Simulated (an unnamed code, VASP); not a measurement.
**CsI: VASP beside the unnamed code**

Contents of INCAR:

```
ALGO = Normal ; EDIFF = 1E-7
EDIFFG = -0.01 ; ENCUT = 500
GGA = RP ; GGA_COMPAT = F
IBRION = 2 ; ISIF = 3
ISMEAR = -1 ; LASPH = T
LCHARG = F ; LREAL = F
LWAVE = F ; NELM = 120
NELMIN = 4 ; NSW = 80
PREC = Accurate ; SIGMA = 0.05
```

The input KPOINTS:

```
k-points
0
Gamma
  6 6 6
```

File POSCAR:

```
CsI
1.0
    4.5667000000      0.0000000000      0.0000000000
    0.0000000000      4.5667000000      0.0000000000
    0.0000000000      0.0000000000      4.5667000000
Cs I
1 1
Direct
    0.0000000000      0.0000000000      0.0000000000
    0.5000000000      0.5000000000      0.5000000000
```

Input for the unnamed code:

```yaml
crystal:
  lattice:
    - [4.5667, 0.0, 0.0]
    - [0.0, 4.5667, 0.0]
    - [0.0, 0.0, 4.5667]
  atoms:
    - { symbol: Cs, position: [0.0, 0.0, 0.0] }
    - { symbol: I, position: [0.5, 0.5, 0.5] }
kpoints:
  mp_grid:
    grid: [6, 6, 6]
hamiltonian:
  xc: rpbe
  dispersion: none
scf:
  occupations:
    method: fermi_dirac
    width: 0.05
relax:
  cell: {}
```

Alike in both runs: task relaxation of cell and atoms; functional RPBE; k mesh 6 × 6 × 6; occupations fermi-dirac, width 0.05 eV; no spin polarisation.

|  | VASP | unnamed code |
| --- | --- | --- |
| version | VASP 6.6.1 | unnamed code |
| potentials or method | VASP PAW PBE potentials, release 64 (Cs_sv, I) | plane waves, PAW |
| plane-wave cutoff (eV) | 500 | 420 |
| valence electrons in the cell | 16 | 26 |

```tsv
	VASP	unnamed code	unnamed code less VASP
relaxed volume (Å³/atom)	57.61	57.61	-0.004
relaxed cell length with the largest relative difference (Å)	4.866	4.866	-0.0001
```

VASP's potentials were made for PBE, not for RPBE. VASP's potentials hold 16 valence electrons a cell and the unnamed code's 26, so a difference there can come from the potentials and not from the codes.

Neither program's run includes spin-orbit coupling. Noted on VASP's run: the volume moved by over 15 %.
